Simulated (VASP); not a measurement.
The system is CoO.

```
CELL_PARAMETERS angstrom
3.19765 0.00000 0.00000
-1.59882 2.76924 0.00000
0.00000 0.00000 5.22871
ATOMIC_POSITIONS crystal
Co 0.00000 0.00000 0.00347
Co 0.33333 0.66667 0.50336
O 0.00000 0.00000 0.37161
O 0.33333 0.66667 0.87156
```

Base run:

* Program: VASP 6.6.1
* Functional: PBE
* Potentials or basis: VASP PAW PBE potentials, release 64 (Co, O)
* Cutoff: 600 eV
* k mesh: 12 × 12 × 8
* Occupations: gaussian, width 0.02 eV
* Spin: no spin polarisation
* Hubbard terms: Co d U = 3.32 eV

Its results: band gap on the k mesh zero (bands 15 and 16 overlap by 1.42 eV); pressure -16.6 GPa; largest force 0.041 eV/Å.

**Question.** The run is repeated on the same cell with these changes: potentials or basis from VASP PAW PBE potentials, release 64 (Co, O) to VASP PAW PBE potentials, release 64 (Co_sv, O); cutoff from 600 eV to 700 eV; further incar settings from ALGO = Normal; EDIFF = 1e-06; NBANDS = 23 to ALGO = Normal; EDIFF = 1e-06; NBANDS = 31; valence electrons from 30 to 46. What comes out?

**Answer.** Band gap on the k mesh zero (bands 23 and 24 overlap by 1.39 eV); pressure -15.1 GPa; largest force 0.038 eV/Å.

Caveats: the run has no spin polarisation; U without spin polarisation on a metal has little footing; the stress differs along the axes, from -19 to -12 GPa (at least some runs); the stress differs along the axes, from -18 to -10 GPa (at least some runs).

Run times: of two timed runs behind this (PBE+U single point; inputs of 4 atoms), the shorter took 3.2 min of wall time and the longer 4 min, on one MPI rank of Intel Xeon Platinum 8488C (Sapphire Rapids) or virtual AMD Turin. Launch command: `mpirun -np 1 vasp_std > vasp.out`. The hosts were shared with other jobs, which can slow a run.
